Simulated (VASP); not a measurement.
# MgZn2O3 (P-3m1) in VASP: a series of runs

Runs on MgZn2O3. Level: LDA. Tasks: single point.

All numbers are computed with VASP 6.6.1; they aren't measurements. Logs are shortened: lines on timing, memory, paths and dates and some standing lists are left out, and cuts for length are marked.

## (1) The cell of the first run

It takes space group P-3m1 (No. 164, trigonal). Conventional cell: a = 3.006 Å, b = 3.006 Å, c = 7.343 Å, α = 90.00°, β = 90.00°, γ = 120.00°. Mg (site symmetry -3m) has 6 O at 2.10 Å within 2.8 Å. Zn (site symmetry 3m) has 6 O at 2.13 to 2.14 Å within 2.8 Å. Within 2.8 Å of O (site symmetry 3m) lie 3 Mg at 2.10 Å and 3 Zn at 2.14 Å. Within 2.8 Å of O (site symmetry -3m) lie 6 Zn at 2.13 Å.

## (2) Single point, LDA

File INCAR:

```
SYSTEM = MgZn2O3
  PREC = Accurate
  ENCUT = 840
  EDIFF = 1E-6
  ISMEAR = 0
  SIGMA = 0.01
  LREAL = .False.
  LASPH = .True.
  NELM = 120
  ALGO = Normal
  ISIF = 2
  LWAVE = .False.
  LCHARG = .False.
  NBANDS = 35
  GGA_COMPAT = .False.
```

File KPOINTS:

```
Automatic mesh
0
Gamma
  12 12 4
  0 0 0
```

File POSCAR:

```
MgZn2O3
1.0
    3.0057061992      0.0000000000      0.0000000000
   -1.5028530996      2.6030179248      0.0000000000
    0.0000000000      0.0000000000      7.3429055976
Mg Zn O
1 2 3
Direct
    0.0000000000      0.0000000000      0.0000000000
    0.3333333333      0.6666666667      0.6682898340
    0.6666666667      0.3333333333      0.3317101660
    0.3333333333      0.6666666667      0.1613721611
    0.6666666667      0.3333333333      0.8386278389
    0.0000000000      0.0000000000      0.5000000000
```

Potentials or basis: VASP PAW LDA potentials, release 64 (Mg_sv, Zn, O).

On the command line:

```console
cat potpaw_LDA.64/Mg_sv/POTCAR potpaw_LDA.64/Zn/POTCAR potpaw_LDA.64/O/POTCAR > POTCAR
mpirun -np 1 vasp_std > vasp.out
```

OUTCAR:

```text
SYSTEM = MgZn2O3
   PREC = Accurate
   ENCUT = 840
   EDIFF = 1E-6
   ISMEAR = 0
   LREAL = .False.
   LASPH = .True.
   NELM = 120
   ISIF = 2

 ion  position               nearest neighbor table
   1  0.000  0.000  0.000-   4 2.10   5 2.10   4 2.10   5 2.10   5 2.10   4 2.10
   2  0.333  0.667  0.668-   6 2.13   6 2.13   6 2.13   5 2.14   5 2.14   5 2.14   3 3.02   3 3.02
                             3 3.02
   3  0.667  0.333  0.332-   6 2.13   6 2.13   6 2.13   4 2.14   4 2.14   4 2.14   2 3.02   2 3.02
                             2 3.02
   4  0.333  0.667  0.161-   1 2.10   1 2.10   1 2.10   3 2.14   3 2.14   3 2.14
   5  0.667  0.333  0.839-   1 2.10   1 2.10   1 2.10   2 2.14   2 2.14   2 2.14
   6  0.000  0.000  0.500-   2 2.13   3 2.13   2 2.13   3 2.13   3 2.13   2 2.13

  LATTYP: Found a hexagonal cell.
 ALAT       =     3.0057061992
 C/A-ratio  =     2.4429884729

  Lattice vectors:

 A1 = (   3.0057061992,   0.0000000000,   0.0000000000)
 A2 = (  -1.5028530996,   2.6030179248,   0.0000000000)
 A3 = (   0.0000000000,   0.0000000000,   7.3429055976)

Analysis of symmetry for initial positions (statically):
=====================================================================
 Subroutine PRICEL returns:
 Original cell was already a primitive cell.

 Routine SETGRP: Setting up the symmetry group for a
 hexagonal supercell.

 Subroutine GETGRP returns: Found 12 space group operations
 (whereof 12 operations were pure point group operations)
 out of a pool of 24 trial point group operations.

The static configuration has the point symmetry D_3d.

Analysis of symmetry for dynamics (positions and initial velocities):
=====================================================================
 Subroutine PRICEL returns:
 Original cell was already a primitive cell.

 Routine SETGRP: Setting up the symmetry group for a
 hexagonal supercell.

 Subroutine GETGRP returns: Found 12 space group operations
 (whereof 12 operations were pure point group operations)
 out of a pool of 24 trial point group operations.

The dynamic configuration has the point symmetry D_3d.

 Subroutine INISYM returns: Found 12 space group operations
 (whereof 12 operations are pure point group operations),
 and found     1 'primitive' translations

----------------------------------------------------------------------------------------

                                     Primitive cell

  volume of cell :      57.4502
[... 99 lines left out ...]
   EDIFFG = 0.1E-04   stopping-criterion for IOM
   NSW    =      0    number of steps for IOM
   IBRION =     -1    ionic relax: 0-MD 1-quasi-New 2-CG
   NFREE  =      0    steps in history (QN), initial steepest desc. (CG)
   ISIF   =      2    stress and relaxation
   ISYM   =      2    0-nonsym 1-usesym 2-fastsym
   POTIM  = 0.5000    time-step for ionic-motion
   TEBEG  =    0.0;   TEEND  =   0.0 temperature during run
   PSTRESS=    0.0 pullay stress
   NELECT =      52.0000    total number of electrons
   NUPDOWN=      -1.0000    fix difference up-down
   EMIN   =  10.00;   EMAX   =-10.00  energy-range for DOS
   EFERMI =   0.00;   METHOD = LEGACY
   ISMEAR =     0;   SIGMA  =   0.01  broadening in eV -4-tet -1-fermi 0-gaus
   EFERMI_NEDOS =   21; number of points for ismear=-14 and -15
   IALGO  =     38    algorithm
   IMIX   =      4    mixing-type and parameters
     AMIX     =   0.40;   BMIX     =  1.00
     AMIX_MAG =   1.60;   BMIX_MAG =  1.00
  volume/ion in A,a.u.               =       9.58        64.62
  Fermi-wavevector in a.u.,A,eV,Ry     =   1.583600  2.992569 34.120526  2.507788
  Thomas-Fermi vector in A             =   2.683346
   LORBIT       =      0    0 simple, 1 ext, 2 COOP (PROOUT), +10 PAW based schemes
   GGA     = CA    functional components
   LHFCALC =     F    Hartree Fock is set to
   AEXX    =    0.0000 exact exchange contribution
   IVDW    =     0    specifies the selected vdW correction
   LEPSILON=     F    determine dielectric tensor
   LRPA    =     F    only Hartree local field effects (RPA)
 non-spin polarized calculation
 Gauss-broadening in eV      SIGMA  =   0.01
  energy-cutoff  :      840.00
  volume of cell :       57.45
 maximum number of plane-waves:      3201
   NGX = 15   NGY = 15   NGZ = 35

 number of electron      51.9999985 magnetization

 Free energy of the ion-electron system (eV)
  ---------------------------------------------------
  ext. energy  EPLUGINS =         0.00000000
  ---------------------------------------------------
  free energy    TOTEN  =       -33.96214585 eV

  energy without entropy =      -33.96214585  energy(sigma->0) =      -33.96214585

 E-fermi :   2.8265     XC(G=0): -12.5543

 val. band max:        2.6468886624   @ k =   0.0000   0.0000   0.0000
 cond. band min:       4.5742219692   @ k =   0.0000   0.0000   0.0000
 fundamental gap:      1.9273333068
 Fermi energy:         2.8265288705

 k-point     1 :       0.0000    0.0000    0.0000
  band No.  band energies     occupation
      1     -69.4468      2.00000
      2     -36.9609      2.00000
      3     -36.9189      2.00000
      4     -36.9189      2.00000
      5     -15.4013      2.00000
      6     -14.4140      2.00000
[... 901 lines left out ...]
     34      16.3232      0.00000
     35      16.6736      0.00000

 [... further k-points ...]

------------------------ aborting loop because EDIFF is reached ----------------------------------------

  FORCE on cell =-STRESS in cart. coord.  units (eV):
  Direction    XX          YY          ZZ          XY          YZ          ZX
  --------------------------------------------------------------------------------------
  -------------------------------------------------------------------------------------
  Total       -1.9819647     -1.9819647     -2.1583486      0.0000000     -0.0000000      0.0000000
  in kB      -55.2732341    -55.2732341    -60.1922444      0.0000000     -0.0000000      0.0000000
  external PRESSURE =     -56.9129042 kB  Pullay stress =       0.0000000 kB

 VOLUME and BASIS-vectors are now :
 -----------------------------------------------------------------------------
  energy-cutoff  :      840.00
  volume of cell :       57.45
      direct lattice vectors                 reciprocal lattice vectors
     3.005706199  0.000000000  0.000000000     0.332700515  0.192084732  0.000000000
    -1.502853100  2.603017925  0.000000000     0.000000000  0.384169464  0.000000000
     0.000000000  0.000000000  7.342905598     0.000000000  0.000000000  0.136185872

 POSITION                                       TOTAL-FORCE (eV/Angst)
 -----------------------------------------------------------------------------------
      0.00000      0.00000      0.00000        -0.000000      0.000000      0.000000
     -0.00000      1.73535      4.90719        -0.000000      0.000000      0.022190
      1.50285      0.86767      2.43572        -0.000000     -0.000000     -0.022190
     -0.00000      1.73535      1.18494        -0.000000     -0.000000      0.073350
      1.50285      0.86767      6.15797         0.000000      0.000000     -0.073350
      0.00000      0.00000      3.67145        -0.000000      0.000000      0.000000
 -----------------------------------------------------------------------------------
    total drift:                                0.000000      0.000000      0.000000

  FREE ENERGIE OF THE ION-ELECTRON SYSTEM (eV)
  ---------------------------------------------------
  free  energy   TOTEN  =       -33.9621458534 eV

  energy  without entropy=      -33.9621458534  energy(sigma->0) =      -33.96214585
```

OSZICAR:

```text
N       E                     dE             d eps       ncg     rms          rms(c)
DAV:   1     0.663693323121E+03    0.66369E+03   -0.36468E+04  5022   0.301E+03
DAV:   2     0.428736329486E+02   -0.62082E+03   -0.58987E+03  4894   0.650E+02
DAV:   3    -0.352391635006E+02   -0.78113E+02   -0.76679E+02  5292   0.211E+02
DAV:   4    -0.386189301457E+02   -0.33798E+01   -0.33528E+01  6392   0.416E+01
DAV:   5    -0.386684135014E+02   -0.49483E-01   -0.49409E-01  5591   0.489E+00    0.155E+01
DAV:   6    -0.338951377521E+02    0.47733E+01   -0.10859E+01  7970   0.642E+01    0.957E+00
DAV:   7    -0.340689279894E+02   -0.17379E+00   -0.36352E+00  5303   0.153E+01    0.578E+00
DAV:   8    -0.340193565148E+02    0.49571E-01   -0.72381E-01  6042   0.613E+00    0.172E+00
DAV:   9    -0.339606281516E+02    0.58728E-01   -0.11896E-01  7826   0.581E+00    0.322E-01
DAV:  10    -0.339623269363E+02   -0.16988E-02   -0.41340E-02  5256   0.118E+00    0.117E-01
DAV:  11    -0.339621524386E+02    0.17450E-03   -0.11298E-03  5902   0.276E-01    0.379E-02
DAV:  12    -0.339621462218E+02    0.62168E-05   -0.10578E-04  6738   0.118E-01    0.169E-02
DAV:  13    -0.339621456466E+02    0.57522E-06   -0.18022E-05  5667   0.298E-02    0.519E-03
DAV:  14    -0.339621458534E+02   -0.20679E-06   -0.26763E-06  4726   0.138E-02
   1 F= -.33962146E+02 E0= -.33962146E+02  d E =-.138791-144
```

stdout:

```text
POSCAR found type information on POSCAR MgZnO
 POSCAR found :  3 types and       6 ions
 scaLAPACK will be used
 LDA part: xc-table for (Slater(with rela. corr.)+CA(PZ))
 , standard interpolation
 POSCAR, INCAR and KPOINTS ok, starting setup
 FFT: planning ... GRIDC
 FFT: planning ... GRID_SOFT
 FFT: planning ... GRID
 WAVECAR not read
 entering main loop
```

It took 4.6 min on 1 thread of AMD EPYC 7R43 (Zen 3), shared host; peak memory 0.33 GiB.

What came out:

| Quantity | Value |
| --- | --- |
| Free energy | -33.9621 eV |
| Pressure | -5.7 GPa |
| Largest force | 0.073 eV/Å |
| Band gap on the k mesh | 1.93 eV |

Forces in eV/Å, atoms in the order of the input:
```
Mg   0.000  0.000  0.000
Zn   0.000  0.000  0.022
Zn   0.000  0.000 -0.022
O    0.000  0.000  0.073
O    0.000  0.000 -0.073
O    0.000  0.000  0.000
```

Levels at points of the mesh, in eV from the valence-band top:
```tsv
k point	band 23	band 24	band 25	band 26	band 27	band 28	band 29	band 30
(0.00, 0.00, 0.00)	-0.92	-0.92	0.00	0.00	1.93	5.56	5.68	10.44
(0.50, 0.00, 0.00)	-1.66	-1.19	-0.74	-0.33	5.17	6.94	7.36	8.99
(0.00, 0.00, 0.50)	-0.57	-0.57	-0.11	-0.11	3.26	4.18	6.04	10.38
(0.50, 0.00, 0.50)	-2.15	-1.55	-0.16	-0.12	5.62	6.01	7.25	9.46
```

Caveat: the cell stands under tension.

[end of part 1 of 2]
